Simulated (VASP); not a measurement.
WS2: single point with PBEsol+D4

WS2, a slab with vacuum:

```xyz
3
Lattice="3.1305 0.0000 0.0000 -1.5653 2.7111 0.0000 0.0000 0.0000 25.1026" Properties=species:S:1:pos:R:3 pbc="T T T"
S     0.0000    1.8074   14.7441
S     0.0000    1.8074   17.9163
W     3.1305    0.0000   16.3479
```

```yaml
Program: VASP 6.6.1
Task: single point
Functional: PBEsol
Dispersion: D4
Potentials_or_basis: VASP PAW PBE potentials, release 64 (S, W_sv)
Cutoff: 400 eV
k_mesh: 12 × 12 × 1
Occupations: gaussian, width 0.04 eV
Spin: no spin polarisation
Dipole_correction: yes
Further_INCAR_settings: ALGO = Normal; EDIFF = 1e-06; NBANDS = 20; NELMDL = -8
```

```yaml
Largest_force: 0.583 eV/Å
Band_gap_on_the_k_mesh: 1.93 eV (least direct gap 2.05 eV)
Dispersion_energy_per_atom: -0.175 eV
```

Forces in eV/Å, atoms in the order of the input:
```
S    0.000  0.000  0.583
S    0.000  0.000  0.000
W    0.000  0.000 -0.583
```

Levels at points of the mesh, in eV from the valence-band top:
```tsv
k point	band 11	band 12	band 13	band 14	band 15	band 16
(0.00, 0.00, 0.00)	-1.47	-1.47	-0.26	2.99	2.99	3.16
(0.50, 0.00, 0.00)	-2.29	-1.11	-0.99	3.09	3.42	4.05
```

Wall time 98 s on 1 thread of Intel Xeon 8481C (shared host), peak memory 0.25 GiB.

Caveat: the PAW data sets were made with another functional, which shifts forces and pressure a little; spin-orbit coupling is left out, which moves the levels of the heavy elements.
